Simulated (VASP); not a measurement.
**ZrO2: single point with PBE**

The system is ZrO2, a slab with vacuum.

```xyz
9
Lattice="3.6175 0.0000 0.0000 0.0000 5.1159 0.0000 0.0000 0.0000 17.6174" Properties=species:S:1:pos:R:3 pbc="T T T"
Zr    0.0000    0.0000    7.1728
Zr    1.8087    2.5579    8.8087
Zr    3.6175    0.0000   10.4446
O     1.8087    1.2311    7.0058
O     1.8087    3.8847    7.0058
O     3.6175    3.8324    8.8087
O     0.0000    1.2835    8.8087
O     1.8087    1.2311   10.6117
O     1.8087    3.8847   10.6117
```

| Quantity | Value |
| --- | --- |
| Program | VASP 6.6.1 |
| Task | single point |
| Functional | PBE |
| Potentials or basis | VASP PAW PBE potentials, release 64 (Zr_sv, O) |
| Cutoff | 520 eV |
| k mesh | 8 × 6 × 1 |
| Occupations | gaussian, width 0.03 eV |
| Spin | no spin polarisation |
| Dipole correction | yes |
| Further INCAR settings | ALGO = Normal; EDIFF = 1e-06; NBANDS = 46; NELMDL = -8 |

```json
{
  "Largest force": "0.068 eV/Å",
  "Band gap on the k mesh": "2.11 eV"
}
```

Forces in eV/Å, atoms in the order of the input:
```
Zr   0.000  0.000 -0.068
Zr   0.000  0.000  0.000
Zr   0.000  0.000  0.068
O    0.000  0.008 -0.011
O    0.000 -0.008 -0.011
O    0.000 -0.021  0.000
O    0.000  0.021  0.000
O    0.000  0.008  0.011
O    0.000 -0.008  0.011
```

Levels at points of the mesh, in eV from the valence-band top:
```
           k point  band 32  band 33  band 34  band 35  band 36  band 37  band 38  band 39  band 40  band 41
(0.00, 0.00, 0.00)    -1.92    -1.91    -1.65    -0.15     0.00     2.11     2.25     2.30     2.62     3.20
(0.50, 0.00, 0.00)    -1.98    -1.79    -1.14    -0.72    -0.46     2.56     2.62     2.89     3.07     3.33
(0.00, 0.50, 0.00)    -2.15    -1.85    -1.71    -1.66    -1.22     2.22     2.73     2.77     2.77     2.82
(0.50, 0.50, 0.00)    -1.98    -1.73    -1.66    -1.56    -1.48     2.72     2.85     2.97     3.19     3.27
```

Wall time 8.6 min on 1 thread of Intel(R) Xeon(R) Platinum 8375C CPU @ 2.90GHz (Ice Lake), with other jobs on the host, peak memory 0.5 GiB.
